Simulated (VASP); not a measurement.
# WSeS in VASP: single point with PBEsol

Aim: the single point of WSeS with PBEsol.

Program: VASP 6.6.1. These are calculated values, not measurements. Logs are shortened: lines on timing, memory, paths and dates and some standing lists are left out, and cuts for length are marked.

## 1. The cell of the first run

The cell holds a slab with vacuum, 3 atoms: a = 3.243 Å, b = 3.243 Å, c = 25.980 Å, α = 90.00°, β = 90.00°, γ = 120.00°.

## 2. Single point, PBEsol

Input file INCAR:

```
SYSTEM = WSeS
  ALGO = Normal
  DIPOL = 0.5 0.5 0.354
  EDIFF = 1E-6
  ENCUT = 400
  GGA = PS
  GGA_COMPAT = .False.
  IDIPOL = 3
  ISIF = 2
  ISMEAR = 0
  LASPH = .True.
  LCHARG = .True.
  LDIPOL = .True.
  LELF = .True.
  LREAL = .False.
  LVACPOTAV = .True.
  LVHAR = .True.
  LWAVE = .False.
  NBANDS = 20
  NELM = 120
  NELMDL = -8
  PREC = Accurate
  SIGMA = 0.04
```

Input file KPOINTS:

```
k-points
0
Gamma
  12 12 1
  0 0 0
```

Input file POSCAR:

```
WSeS
1.0
    3.2427724082      0.0000000000      0.0000000000
   -1.6213862041      2.8083232842      0.0000000000
    0.0000000000      0.0000000000     25.9800000000
S W Se
1 1 1
Direct
    0.6666666667      0.3333333333      0.2931512031
    0.3333333333      0.6666666667      0.3519327154
    0.6666666667      0.3333333333      0.4171075986
```

Potentials or basis: VASP PAW PBE potentials, release 64 (S, W_sv, Se).

Command:

```sh
$ cat potpaw_PBE.64/S/POTCAR potpaw_PBE.64/W_sv/POTCAR potpaw_PBE.64/Se/POTCAR > POTCAR
$ mpirun -np 1 vasp_std > vasp.out
```

OUTCAR:

```text
SYSTEM = WSeS
   EDIFF = 1E-6
   ENCUT = 400
   GGA = PS
   ISIF = 2
   ISMEAR = 0
   LASPH = .True.
   LREAL = .False.
   NELM = 120
   NELMDL = -8
   PREC = Accurate

 ion  position               nearest neighbor table
   1  0.667  0.333  0.293-   2 2.42   2 2.42   2 2.42
   2  0.333  0.667  0.352-   1 2.42   1 2.42   1 2.42   3 2.52   3 2.52   3 2.52
   3  0.667  0.333  0.417-   2 2.52   2 2.52   2 2.52

  LATTYP: Found a hexagonal cell.
 ALAT       =     3.2427724082
 C/A-ratio  =     8.0116630863

  Lattice vectors:

 A1 = (   3.2427724082,   0.0000000000,   0.0000000000)
 A2 = (  -1.6213862041,   2.8083232842,   0.0000000000)
 A3 = (   0.0000000000,   0.0000000000,  25.9800000000)

Analysis of symmetry for initial positions (statically):
=====================================================================
 Subroutine PRICEL returns:
 Original cell was already a primitive cell.

 Routine SETGRP: Setting up the symmetry group for a
 hexagonal supercell.

 Subroutine GETGRP returns: Found  6 space group operations
 (whereof  6 operations were pure point group operations)
 out of a pool of 24 trial point group operations.

The static configuration has the point symmetry C_3v.

Analysis of symmetry for dynamics (positions and initial velocities):
=====================================================================
 Subroutine PRICEL returns:
 Original cell was already a primitive cell.

 Routine SETGRP: Setting up the symmetry group for a
 hexagonal supercell.

 Subroutine GETGRP returns: Found  6 space group operations
 (whereof  6 operations were pure point group operations)
 out of a pool of 24 trial point group operations.

The dynamic configuration has the point symmetry C_3v.

 Subroutine INISYM returns: Found  6 space group operations
 (whereof  6 operations are pure point group operations),
 and found     1 'primitive' translations

----------------------------------------------------------------------------------------

                                     Primitive cell

  volume of cell :     236.5934

  direct lattice vectors                    reciprocal lattice vectors
     3.242772408  0.000000000  0.000000000     0.308378102  0.178042180  0.000000000
    -1.621386204  2.808323284  0.000000000     0.000000000  0.356084360  0.000000000
     0.000000000  0.000000000 25.980000000     0.000000000  0.000000000  0.038491147

  length of vectors
     3.242772408  3.242772408 25.980000000     0.356084360  0.356084360  0.038491147

  position of ions in fractional coordinates (direct lattice)
     0.666666667  0.333333333  0.293151203
     0.333333333  0.666666667  0.351932715
     0.666666667  0.333333333  0.417107599

  ion indices of the primitive-cell ions
   primitive index   ion index
                 1           1
                 2           2
                 3           3

----------------------------------------------------------------------------------------

 KPOINTS: k-points

Automatic generation of k-mesh.
 Grid dimensions read from file:
 generate k-points for:   12   12    1

 Generating k-lattice:

  Cartesian coordinates                     Fractional coordinates (reciprocal lattice)
     0.025698175  0.014836848  0.000000000     0.083333333  0.000000000  0.000000000
     0.000000000  0.029673697  0.000000000     0.000000000  0.083333333  0.000000000
     0.000000000  0.000000000  0.038491147     0.000000000  0.000000000  1.000000000

  Length of vectors
     0.029673697  0.029673697  0.038491147

  Shift w.r.t. Gamma in fractional coordinates (k-lattice)
     0.000000000  0.000000000  0.000000000

 Subroutine IBZKPT returns following result:
 ===========================================

 Found     19 irreducible k-points:

 Following reciprocal coordinates:
            Coordinates               Weight
  0.000000  0.000000  0.000000      1.000000
  0.083333 -0.000000  0.000000      6.000000
  0.166667 -0.000000  0.000000      6.000000
  0.250000 -0.000000  0.000000      6.000000
  0.333333 -0.000000  0.000000      6.000000
  0.416667 -0.000000  0.000000      6.000000
[... 11 lines left out ...]
  0.333333  0.250000  0.000000     12.000000
  0.333333  0.333333  0.000000      2.000000
   k-points           NKPTS =     19   k-points in BZ     NKDIM =     19   number of bands    NBANDS=     20
   number of dos      NEDOS =    301   number of ions     NIONS =      3
   total plane-waves  NPLWV = 103680
   dimension x,y,z NGX =    24 NGY =   24 NGZ =  180
   dimension x,y,z NGXF=    48 NGYF=   48 NGZF=  360
   ions per type =               1   1   1
   NGX,Y,Z   is equivalent  to a cutoff of  12.30, 12.30, 11.52 a.u.
   NGXF,Y,Z  is equivalent  to a cutoff of  24.61, 24.61, 23.04 a.u.
 SYSTEM =  WSeS
   PREC   = accura    normal or accurate (medium, high low for compatibility)
   ISTART =      0    job   : 0-new  1-cont  2-samecut
   ICHARG =      2    charge: 1-file 2-atom 10-const
   ISPIN  =      1    spin polarized calculation?
   LNONCOLLINEAR =      F non collinear calculations
   LSORBIT =      F    spin-orbit coupling
   LASPH  =      T    aspherical Exc in radial PAW
   ENCUT  =  400.0 eV  29.40 Ry    5.42 a.u.   5.29  5.29 42.37*2*pi/ulx,y,z
   NELM   =    120;   NELMIN=  2; NELMDL= -8     # of ELM steps
   EDIFF  = 0.1E-05   stopping-criterion for ELM
   LREAL  =      F    real-space projection
   EDIFFG = 0.1E-04   stopping-criterion for IOM
   NSW    =      0    number of steps for IOM
   IBRION =     -1    ionic relax: 0-MD 1-quasi-New 2-CG
   NFREE  =      0    steps in history (QN), initial steepest desc. (CG)
   ISIF   =      2    stress and relaxation
   ISYM   =      2    0-nonsym 1-usesym 2-fastsym
   POTIM  = 0.5000    time-step for ionic-motion
   TEBEG  =    0.0;   TEEND  =   0.0 temperature during run
   PSTRESS=    0.0 pullay stress
   NELECT =      26.0000    total number of electrons
   NUPDOWN=      -1.0000    fix difference up-down
   EMIN   =  10.00;   EMAX   =-10.00  energy-range for DOS
   EFERMI =   0.00;   METHOD = LEGACY
   ISMEAR =     0;   SIGMA  =   0.04  broadening in eV -4-tet -1-fermi 0-gaus
   EFERMI_NEDOS =   21; number of points for ismear=-14 and -15
   IALGO  =     38    algorithm
   IMIX   =      4    mixing-type and parameters
     AMIX     =   0.40;   BMIX     =  1.00
     AMIX_MAG =   1.60;   BMIX_MAG =  1.00
  volume/ion in A,a.u.               =      78.86       532.20
  Fermi-wavevector in a.u.,A,eV,Ry     =   0.784149  1.481826  8.366073  0.614889
  Thomas-Fermi vector in A             =   1.888222
   LORBIT       =      0    0 simple, 1 ext, 2 COOP (PROOUT), +10 PAW based schemes
   GGA     = PS    functional components
   LHFCALC =     F    Hartree Fock is set to
   AEXX    =    0.0000 exact exchange contribution
   IVDW    =     0    specifies the selected vdW correction
   LEPSILON=     F    determine dielectric tensor
   LRPA    =     F    only Hartree local field effects (RPA)
 non-spin polarized calculation
 Gauss-broadening in eV      SIGMA  =   0.04
  energy-cutoff  :      400.00
  volume of cell :      236.59
 maximum number of plane-waves:      4329
 NGX is ok and might be reduce to    24
   NGX = 11   NGY = 11   NGZ = 85

 dipolmoment           0.000000      0.000000      0.000016 electrons x Angstroem

 number of electron      26.0000005 magnetization

 dipolmoment           0.000000      0.000000     -0.033497 electrons x Angstroem

 Free energy of the ion-electron system (eV)
  ---------------------------------------------------
  ext. energy  EPLUGINS =         0.00000000
  ---------------------------------------------------
  free energy    TOTEN  =       -24.20242913 eV

  energy without entropy =      -24.20242913  energy(sigma->0) =      -24.20242913

 E-fermi :  -2.3812     XC(G=0):  -3.0378

 val. band max:       -2.6658253696   @ k =   0.3333   0.3333   0.0000
 cond. band min:      -0.9787719748   @ k =   0.3333   0.3333   0.0000
 fundamental gap:      1.6870533947
 Fermi energy:        -2.3811619796

 k-point     1 :       0.0000    0.0000    0.0000
  band No.  band energies     occupation
      1     -76.6047      2.00000
      2     -40.8498      2.00000
      3     -40.7122      2.00000
      4     -40.7122      2.00000
      5     -17.4694      2.00000
      6     -15.8967      2.00000
[... 12 lines left out ...]
     19       2.5353      0.00000
     20       2.8286      0.00000

 k-point     2 :       0.0833   -0.0000    0.0000
  band No.  band energies     occupation
      1     -76.6038      2.00000
      2     -40.8463      2.00000
      3     -40.7310      2.00000
      4     -40.7166      2.00000
      5     -17.3600      2.00000
      6     -15.8488      2.00000
[... 12 lines left out ...]
     19       2.8222      0.00000
     20       2.9630      0.00000

 k-point     3 :       0.1667   -0.0000    0.0000
  band No.  band energies     occupation
      1     -76.6014      2.00000
      2     -40.8368      2.00000
      3     -40.7821      2.00000
      4     -40.7286      2.00000
      5     -17.0471      2.00000
      6     -15.7126      2.00000
[... 12 lines left out ...]
     19       3.3225      0.00000
     20       3.3582      0.00000

 k-point     4 :       0.2500   -0.0000    0.0000
  band No.  band energies     occupation
      1     -76.5982      2.00000
      2     -40.8511      2.00000
      3     -40.8238      2.00000
      4     -40.7449      2.00000
      5     -16.5782      2.00000
      6     -15.5122      2.00000
[... 314 lines left out ...]
 k-point    18 :       0.3333    0.2500    0.0000
  band No.  band energies     occupation
      1     -76.5906      2.00000
      2     -40.9395      2.00000
      3     -40.8567      2.00000
      4     -40.7931      2.00000
      5     -15.1837      2.00000
      6     -14.9125      2.00000
[... 12 lines left out ...]
     19       4.7922      0.00000
     20       6.1847      0.00000

 k-point    19 :       0.3333    0.3333    0.0000
  band No.  band energies     occupation
      1     -76.5902      2.00000
      2     -40.9182      2.00000
      3     -40.8894      2.00000
      4     -40.7913      2.00000
      5     -15.0941      2.00000
      6     -14.8661      2.00000
[... 12 lines left out ...]
     19       4.1266      0.00000
     20       6.4891      0.00000

------------------------ aborting loop because EDIFF is reached ----------------------------------------

  FORCE on cell =-STRESS in cart. coord.  units (eV):
  Direction    XX          YY          ZZ          XY          YZ          ZX
  --------------------------------------------------------------------------------------
  -------------------------------------------------------------------------------------
  Total       -1.0244725     -1.0244725     -0.1057148     -0.0000000      0.0000000      0.0000000
  in kB       -6.9375828     -6.9375828     -0.7158857     -0.0000000      0.0000000      0.0000000
  external PRESSURE =      -4.8636837 kB  Pullay stress =       0.0000000 kB

 VOLUME and BASIS-vectors are now :
 -----------------------------------------------------------------------------
  energy-cutoff  :      400.00
  volume of cell :      236.59
      direct lattice vectors                 reciprocal lattice vectors
     3.242772408  0.000000000  0.000000000     0.308378102  0.178042180  0.000000000
    -1.621386204  2.808323284  0.000000000     0.000000000  0.356084360  0.000000000
     0.000000000  0.000000000 25.980000000     0.000000000  0.000000000  0.038491147

 POSITION                                       TOTAL-FORCE (eV/Angst)
 -----------------------------------------------------------------------------------
      1.62139      0.93611      7.61607         0.000000      0.000000      0.096060
     -0.00000      1.87222      9.14321        -0.000000     -0.000000     -0.135445
      1.62139      0.93611     10.83646        -0.000000      0.000000      0.039385
 -----------------------------------------------------------------------------------
    total drift:                                0.000000      0.000000      0.000168

  FREE ENERGIE OF THE ION-ELECTRON SYSTEM (eV)
  ---------------------------------------------------
  free  energy   TOTEN  =       -24.2024291279 eV

  energy  without entropy=      -24.2024291279  energy(sigma->0) =      -24.20242913

 vacuum level on the upper side and lower side of the slab         2.487         3.153
```

Run time: 87 s. Hardware: 1 thread of Intel Xeon 8481C, shared host; peak memory 0.34 GiB.

What came out:

```
Free energy            : -24.2024 eV
Largest force          : 0.135 eV/Å
Band gap on the k mesh : 1.69 eV
```

Forces on the atoms (eV/Å):
```
S    0.000  0.000  0.096
W    0.000  0.000 -0.135
Se   0.000  0.000  0.039
```

Caveat: the PAW data sets were made with another functional, which shifts forces and pressure a little; spin-orbit coupling is left out, which moves the levels of the heavy elements.
